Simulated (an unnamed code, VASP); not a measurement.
## Two plane-wave programs on ZrZnN

```
Zr Zn N
1.0
     3.55994    0.00000    0.00000
    -1.77997    3.08300    0.00000
     0.00000    0.00000    5.97011
Zr Zn N
1 1 1
Direct
  0.33333 0.66667 0.50000
  0.33333 0.66667 0.00000
  0.00000 0.00000 0.50000
```

Alike in both runs: functional PBE; k mesh 6 × 6 × 4; occupations gaussian, width 0.1 eV; no spin polarisation.

The unnamed code relaxed the structure, and its values are those at the end. VASP's run is a single point on that final structure, the one shown.

```csv
,VASP,unnamed code
version,VASP 6.6.1,unnamed code
potentials or method,"VASP PAW PBE potentials, release 64 (Zr_sv, Zn, N)","scalar-relativistic, plane waves, PAW"
plane-wave cutoff (eV),520,420
valence electrons in the cell,29,29
```

|  | VASP | unnamed code | unnamed code less VASP |
| --- | --- | --- | --- |
| gap on the k mesh at the Fermi level (eV) | none | none | - |
| pressure (GPa) | 0.2 | 0.1 | -0.11 |

A gap of «none» marks a metal or a gap that the smearing closes.

Time and hardware:

|  | unnamed code | VASP |
| --- | --- | --- |
| wall time | 49 s | not given |
| run on | 1 thread | 1 core |
| processor | Arm Neoverse V1 | AMD EPYC 7R13 |
| launch command | `dft run input.yaml --threads 1 --pin off --max-ram 2560MiB --backend cpu --events-out ev --progress --plain --runs-dir out` | `mpirun -np 1 vasp_std > vasp.out` |

Each time is that of a single run on a host shared with other jobs, which can slow it. The unnamed code's time covers its whole relaxation, of 13 steps. The unnamed code was a development build.
